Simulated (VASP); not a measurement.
Ho2O:

```xyz
3
Lattice="-2.3614 2.3614 2.5440 2.3614 -2.3614 2.5440 2.3614 2.3614 -2.5440" Properties=species:S:1:pos:R:3 pbc="T T T"
Ho    0.0000    2.3614    0.0000
Ho    2.3614    0.0000    0.0000
O     0.0000    0.0000    0.0000
```

The cell was generated, and may not be a known phase.

- Program: VASP 6.6.1
- Task: relaxation of cell and atoms
- Functional: PBE
- Potentials or basis: VASP PAW PBE potentials, release 64 (Ho_3, O), 4f in core
- Cutoff: 600 eV
- k mesh: 6 × 6 × 6
- Occupations: gaussian, width 0.2 eV
- Spin: no spin polarisation

At the start: pressure 14.1 GPa; volume 18.91 Å³/atom.

How do energy, volume and symmetry change on relaxing?

Over 7 steps the energy falls by 1007.4 meV/atom and the volume is 24.53 Å³/atom (+29.7 %); space group I4/mmm (No. 139, to 0.1 Å) before and after.

Step by step:
| step | energy change (eV) | largest force (eV/Å) | pressure (GPa) | volume (Å³) |
| --- | --- | --- | --- | --- |
| 1 | 0.0000 | 0.0000 | 14.11 | 56.74 |
| 2 | -2.9338 | 0.0000 | 2.90 | 69.10 |
| 3 | -3.0001 | 0.0000 | 2.46 | 70.80 |
| 4 | -2.9357 | 0.0000 | 1.93 | 74.01 |
| 5 | -3.0072 | 0.0000 | 2.27 | 71.74 |
| 6 | -3.0046 | 0.0000 | -2.25 | 75.67 |
| 7 | -3.0221 | 0.0000 | -0.03 | 73.59 |

Final structure:
```cif
data_structure
_symmetry_space_group_name_H-M 'P 1'
_symmetry_Int_Tables_number 1
_cell_length_a 4.8027
_cell_length_b 4.8027
_cell_length_c 4.8027
_cell_angle_alpha 123.612
_cell_angle_beta 123.612
_cell_angle_gamma 83.850
_cell_volume 73.59
loop_
_atom_site_label
_atom_site_type_symbol
_atom_site_fract_x
_atom_site_fract_y
_atom_site_fract_z
_atom_site_occupancy
Ho1 Ho 0.50000 0.00000 0.50000 1
Ho2 Ho 0.00000 0.50000 0.50000 1
O1 O 0.00000 0.00000 0.00000 1
```

Caveat: the volume moved by over 15 % at a fixed basis, so the end points are rough; the run has no spin polarisation.

Timing: the PBE cell relaxation behind this (3 atoms in its input) took 5.7 min (wall time) on one MPI rank of Intel Xeon 6975P-C (Granite Rapids). Launch command: `mpirun -np 1 vasp_std > vasp.out`. The host was shared with other jobs, which can slow a run.
